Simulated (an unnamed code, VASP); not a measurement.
Two plane-wave programs on Rb3TaTe3

```xyz
7
Lattice="6.4482 0.0000 0.0000 0.0000 6.4482 0.0000 0.0000 0.0000 6.4482" Properties=species:S:1:pos:R:3 pbc="T T T"
Rb    0.0000    3.2241    3.2241
Rb    3.2241    0.0000    3.2241
Rb    3.2241    3.2241    0.0000
Ta    3.2241    3.2241    3.2241
Te    0.0000    0.0000    3.2241
Te    3.2241    0.0000    0.0000
Te    0.0000    3.2241    0.0000
```

Change from the starting cell: species swapped into the La3GaBr3 type (Pm-3m, No. 221).

Alike in both runs: task relaxation of cell and atoms; functional PBE; k mesh 4 × 4 × 4; occupations gaussian, width 0.1 eV; no spin polarisation.

```csv
,VASP,unnamed code
version,VASP 6.6.1,unnamed code
potentials or method,"VASP PAW PBE potentials, release 64 (Rb_sv, Ta_pv, Te), cutoff 600 eV","scalar-relativistic, plane waves, PAW"
valence electrons in the cell,56,88
```

|  | VASP | unnamed code | unnamed code less VASP |
| --- | --- | --- | --- |
| gap on the k mesh at the Fermi level, each at its own relaxed structure (eV) | none | none | - |
| relaxed volume (Å³/atom) | 53.54 | 52.66 | -0.880 |
| relaxed cell length with the largest relative difference (Å) | 7.210 | 7.170 | -0.0397 |

A gap of «none» marks a metal or a gap that the smearing closes. VASP's potentials hold 56 valence electrons a cell and the unnamed code's 88, so a difference there can come from the potentials and not from the codes.

Spin-orbit coupling is off throughout. Noted on VASP's run: the volume moved by over 15 %.

Run times:

|  | VASP | unnamed code |
| --- | --- | --- |
| wall time | not given | 65 s |
| run on | 1 core | 1 thread |
| processor | Intel Xeon Platinum 8559C (Emerald Rapids) | Arm Neoverse V1 |
| launch command | `mpirun -np 1 vasp_std > vasp.out` | `dft run input.yaml --threads 1 --pin off --max-ram 2048MiB --backend cpu --events-out ev --progress --plain --runs-dir out` |

Each run was timed once on a host shared with other jobs, which can slow it. The unnamed code's time covers its whole relaxation, of 5 steps. The unnamed code was a development build. These times show the scale of the cost.
